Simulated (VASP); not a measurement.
Write the native input for VASP 6.6.1 that does the following.

| Property | Result |
| --- | --- |
| Task | single point |
| Functional | PBEsol |
| Dispersion | D4 |
| Potentials or basis | VASP PAW PBE potentials, release 64 (C) |
| Cutoff | 520 eV |
| k mesh | 15 × 15 × 1 |
| Occupations | gaussian, width 0.04 eV |
| Spin | no spin polarisation |
| Dipole correction | yes |
| Further INCAR settings | ALGO = Normal; EDIFF = 1e-06; NBANDS = 11; NELMDL = -8 |

The structure of C lies in POSCAR:

```
C
1.0
    2.4568680386      0.0000000000      0.0000000000
   -1.2284340193      2.1277101352      0.0000000000
    0.0000000000      0.0000000000     22.8181867749
C
2
Direct
    1.0000000000      0.0000000000      0.6552044615
    0.3333333333      0.6666666667      0.6555815842
```

One way to write it, as run:

INCAR

```
ALGO     = Normal         # electronic algorithm
DIPOL    = 0.5 0.5 0.655
EDIFF    = 1E-6           # SCF threshold, eV
ENCUT    = 520            # plane-wave cutoff, eV
GGA      = PS             # functional
GGA_COMPAT= False        
IDIPOL   = 3            
ISIF     = 2              # what is computed and relaxed
ISMEAR   = 0              # smearing method
IVDW     = 13             # dispersion correction
LASPH    = True           # aspherical terms in the spheres
LCHARG   = False          # write CHGCAR
LDIPOL   = True         
LREAL    = False          # projectors in reciprocal space
LWAVE    = False          # write WAVECAR
NBANDS   = 11             # bands
NELM     = 120            # most SCF steps
NELMDL   = -8           
PREC     = Accurate       # precision mode
SIGMA    = 0.04           # smearing width, eV
```

KPOINTS

```
k-points
0
Gamma
  15 15 1
```

Potentials or basis: VASP PAW PBE potentials, release 64 (C).

Run with:

```sh
$ cat potpaw_PBE.64/C/POTCAR > POTCAR
$ mpirun -np 1 vasp_std > vasp.out
```

It gave:

- Largest force: 0.146 eV/Å
- Band gap on the k mesh: zero (filled and empty bands touch)
- Dispersion energy per atom: -0.049 eV

Caveat: the PAW data sets were made with another functional, which shifts forces and pressure a little.

It took 48 s on 1 thread of Intel Xeon 8481C (shared host), peak memory 0.22 GiB.
